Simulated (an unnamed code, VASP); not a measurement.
Two plane-wave programs on Rb

```
Rb
1.0
     3.78937    0.00000    0.00000
     0.00000    3.78937    0.00000
     0.00000    0.00000    3.78937
Rb
1
Direct
  0.00000 0.00000 0.00000
```

Change from the starting cell: volume scaled by 0.65, PAW files.

Alike in both runs: task single point; functional LDA; k mesh 10 × 10 × 10; occupations fermi-dirac, width 0.05 eV; no spin polarisation.

|  | VASP | unnamed code |
| --- | --- | --- |
| version | VASP 6.6.1 | unnamed code |
| potentials or method | VASP PAW LDA potentials, release 64 (Rb_sv) | PAW with the unnamed code's default frozen-core files, scalar-relativistic |
| plane-wave cutoff (eV) | 520 | 420 |
| valence electrons in the cell | 9 | 9 |

```tsv
	VASP	unnamed code	unnamed code less VASP
pressure (GPa)	2.7	2.7	0.00
```

LDA's correlation is that of Perdew and Zunger in VASP and of Perdew and Wang (1992) in the unnamed code.

How long it took:

- unnamed code: 2.6 s of wall time on 1 thread of an Arm Neoverse V1, started by `dft run input.yaml --threads 1 --pin off --max-ram 2048MiB --backend cpu --events-out ev --progress --plain --runs-dir out`.

Each time is that of a single run on a shared host, so it is rough. A run may also have computed things that aren't shown. The unnamed code was a development build.
